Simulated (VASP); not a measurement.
A run of VASP 6.6.1 is set up as follows.

INCAR

```
ALGO     = Normal         # electronic algorithm
EDIFF    = 1E-7           # SCF threshold, eV
ENCUT    = 520            # plane-wave cutoff, eV
GGA      = PS             # functional
ISIF     = 2              # what is computed and relaxed
ISMEAR   = 0              # smearing method
LASPH    = True           # aspherical terms in the spheres
LCHARG   = True           # write CHGCAR
LELF     = True           # ELF
LREAL    = False          # projectors in reciprocal space
LVHAR    = True         
LWAVE    = False          # write WAVECAR
NBANDS   = 18             # bands
NELM     = 80             # most SCF steps
PREC     = Accurate       # precision mode
SIGMA    = 0.15           # smearing width, eV
```

Contents of KPOINTS:

```
k-points
0
Gamma
  20 20 20
```

POSCAR

```
Si2Mo
1.0
   -1.5950350805      1.5950350805      3.8129247000
    1.5950350805     -1.5950350805      3.8129247000
    1.5950350805      1.5950350805     -3.8129247000
Si Mo
2 1
Direct
    0.3350596655      0.3350596655      0.0000000000
    0.6649403345      0.6649403345      0.0000000000
    0.0000000000      0.0000000000      0.0000000000
```

Potentials or basis: VASP PAW PBE potentials, release 64 (Si, Mo_sv).

Command:

```bash
$ cat potpaw_PBE.64/Si/POTCAR potpaw_PBE.64/Mo_sv/POTCAR > POTCAR
$ mpirun -np 1 vasp_std > vasp.out
```

**Question.** Estimate the pressure.

**Answer.** 7.1 GPa.

**Question.** Predict the largest force.

**Answer.** 0.081 eV/Å.

**Question.** Predict the band gap on the k mesh.

**Answer.** Zero (bands 11 and 12 overlap by 0.98 eV).

Forces in eV/Å, atoms in the order of the input:
```
Si   0.000  0.000 -0.081
Si   0.000  0.000  0.081
Mo   0.000  0.000  0.000
```

Caveat: the cell differs from its parent crystal (strain +0.000 along x and y, -0.025 along z); the stress differs along the axes, from 3 to 15 GPa; the PAW data sets were made with another functional, which shifts forces and pressure a little.

Timing: the PBEsol single point behind this (3 atoms in its input) took 4.8 min of wall time on one MPI rank of Intel Xeon 6975P-C (Granite Rapids). The host was shared with other jobs, which can slow a run.
